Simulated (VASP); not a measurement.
# TiH: single point with PBEsol

Crystal: TiH.

```
CELL_PARAMETERS angstrom
2.94749 0.00000 0.00000
0.00000 2.94749 0.00000
0.00000 0.00000 4.56814
ATOMIC_POSITIONS crystal
Ti 0.53081 0.01817 0.47810
Ti 0.99621 0.51313 0.01590
H 0.00893 0.97679 0.25128
H 0.00584 0.99690 0.73355
```

* Program: VASP 6.6.1
* Task: single point
* Functional: PBEsol
* Potentials or basis: VASP PAW PBE potentials, release 64 (Ti_sv, H)
* Cutoff: 500 eV
* k mesh: 5 × 5 × 4
* Occupations: methfessel-paxton, width 0.1 eV
* Spin: no spin polarisation

```
Pressure               : -1.7 GPa
Largest force          : 1.480 eV/Å
Band gap on the k mesh : zero (bands 13 and 14 overlap by 0.39 eV)
```

Forces on the atoms (eV/Å):
```
Ti  -0.957 -0.142  0.872
Ti   0.222 -0.783 -1.236
H    0.441  0.755 -0.060
H    0.294  0.170  0.424
```

Stress tensor (GPa, compression positive):
```
-0.57 -0.12 -0.35
-0.12 -3.60  2.54
-0.35  2.54 -0.97
```

Levels at points of the mesh, in eV from the Fermi level:
| k point | band 10 | band 11 | band 12 | band 13 | band 14 | band 15 | band 16 | band 17 |
| --- | --- | --- | --- | --- | --- | --- | --- | --- |
| (0.00, 0.00, 0.00) | -3.89 | -2.74 | -2.33 | 0.04 | 0.57 | 0.59 | 1.67 | 2.35 |
| (0.00, 0.00, 0.50) | -7.00 | -1.63 | -1.10 | -0.43 | 0.59 | 1.21 | 1.31 | 1.94 |

Wall time 50 s on 1 thread of Intel Xeon 8259CL (shared host), peak memory 0.17 GiB.

Caveat: the k points lie up to 0.43 Å⁻¹ apart; the PAW data sets were made with another functional, which shifts forces and pressure a little.
